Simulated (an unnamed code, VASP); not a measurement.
Two plane-wave programs on Ta

```
Ta
1.0
    -1.57904    1.57904    1.65128
     1.57904   -1.57904    1.65128
     1.72352    1.72352   -1.65128
Ta
1
Direct
  0.00000 0.00000 0.00000
```

Change from the starting cell: strain +0.0875 x Voigt [0, 0, 0, 0, 0, 1], atoms carried along.

Alike in both runs: task single point; functional PBEsol; k mesh 20 × 20 × 20; occupations gaussian, width 0.15 eV; no spin polarisation.

|  | VASP | unnamed code |
| --- | --- | --- |
| version | VASP 6.6.1 | unnamed code |
| potentials or method | VASP PAW PBE potentials, release 64 (Ta_pv) | scalar-relativistic, plane waves, PAW |
| plane-wave cutoff (eV) | 520 | 420 |
| valence electrons in the cell | 11 | 13 |

VASP gave:

- gap on the k mesh at the Fermi level (eV): none
- pressure (GPa): -2.8
- traceless stress, the component that is largest in VASP (GPa): -5.52

Task: Estimate the unnamed code's values.

Result: gap on the k mesh at the Fermi level (eV): none; pressure (GPa): -3.0; traceless stress, the component that is largest in VASP (GPa): -5.50.

VASP's potentials were made for PBE, not for PBEsol. A gap of «none» marks a metal or a gap that the smearing closes. VASP's potentials hold 11 valence electrons a cell and the unnamed code's 13, so a difference there can come from the potentials and not from the codes.

Spin-orbit coupling is off throughout.

Run times:

- unnamed code: 27 s of wall time on 1 thread of an Intel Xeon at 2.5 GHz (Skylake/Cascade Lake), started by `dft run input.yaml --threads 1 --pin off --max-ram 2560MiB --backend cpu --events-out ev --progress --plain --runs-dir out`.

Each run was timed once on a host shared with other jobs, which can slow it. A run may also have computed things that aren't shown. The unnamed code was a development build.
